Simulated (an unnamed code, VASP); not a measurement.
Two plane-wave programs on Hf2CO2

File INCAR:

```
ALGO = Normal ; DIPOL = 0.5 0.5 0.616
EDIFF = 1E-6 ; ENCUT = 520
GGA = PE ; GGA_COMPAT = F
IDIPOL = 3 ; ISIF = 2
ISMEAR = 0 ; IVDW = 12
LASPH = T ; LCHARG = F
LDIPOL = T ; LREAL = F
LWAVE = F ; NBANDS = 26
NELM = 120 ; NELMDL = -8
PREC = Accurate ; SIGMA = 0.04
```

KPOINTS

```
k-points
0
Gamma
  12 12 1
```

File POSCAR:

```
Hf2CO2
1.0
    3.2860284604      0.0000000000      0.0000000000
   -1.6430142302      2.8457841242      0.0000000000
    0.0000000000      0.0000000000     25.9000000000
O Hf C
2 2 1
Direct
    0.0000000000      0.0000000000      0.5274905056
    0.3333333333      0.6666666667      0.7043638045
    0.3333333333      0.6666666667      0.5624113385
    0.0000000000      0.0000000000      0.6686005858
    0.6666666667      0.3333333333      0.6156631308
```

Input for the unnamed code:

```yaml
crystal:
  lattice:
    - [3.2860284604, 0.0, 0.0]
    - [-1.6430142302, 2.8457841242, 0.0]
    - [0.0, 0.0, 25.9]
  atoms:
    - { symbol: O, position: [0.0, 0.0, 0.5274905056] }
    - { symbol: Hf, position: [0.3333333333, 0.6666666667, 0.5624113385] }
    - { symbol: C, position: [0.6666666667, 0.3333333333, 0.6156631308] }
    - { symbol: Hf, position: [0.0, 0.0, 0.6686005858] }
    - { symbol: O, position: [0.3333333333, 0.6666666667, 0.7043638045] }
basis:
  ecutwfc: 420
kpoints:
  mp_grid: { grid: [12, 12, 1] }
hamiltonian:
  xc: pbe
  dispersion: d3bj
  pseudopotentials: { kind: paw, paw: { folder: soft_1 } }
scf:
  occupations: { method: gaussian, width: 0.04 }
  n_extra_bands: 7
  max_iter: 160
output:
  forces: true
  eigenvalues: true
efield:
  axis: 3
  dipole_correction: true
```

Alike in both runs: task single point; functional PBE; dispersion D3(BJ); k mesh 12 × 12 × 1; occupations gaussian, width 0.04 eV; no spin polarisation.

```csv
,VASP,unnamed code
version,VASP 6.6.1,unnamed code
potentials or method,"VASP PAW PBE potentials, release 64 (O, Hf_pv, C)","scalar-relativistic, plane waves, PAW"
plane-wave cutoff (eV),520,420
valence electrons in the cell,36,68
```

The unnamed code gave:

```
gap on the k mesh at the Fermi level (eV) : 1.04
least direct gap on the mesh (eV)         : 2.21
rms of the force components (eV/Å)        : 0.121
```

Problem. Estimate VASP's values.

Solution. gap on the k mesh at the Fermi level (eV): 1.07; least direct gap on the mesh (eV): 2.24; rms of the force components (eV/Å): 0.094.

VASP's potentials hold 36 valence electrons a cell and the unnamed code's 68, so a difference there can come from the potentials and not from the codes.

Neither program's run includes spin-orbit coupling.

How long it took:

|  | unnamed code | VASP |
| --- | --- | --- |
| wall time | 6.5 s | not given |
| run on | 2 threads | 1 core |
| processor | Intel Xeon 6975P-C (Granite Rapids) | Intel Xeon Platinum 8375C (Ice Lake) |
| launch command | `dft run input.yaml --threads 2 --pin off --max-ram 5120MiB --backend cpu --events-out ev --progress --plain --runs-dir out` | `mpirun -np 1 vasp_std > vasp.out` |

Each run was timed once on a shared host, so it is rough. A run may also have computed things that aren't shown. The unnamed code was a development build.
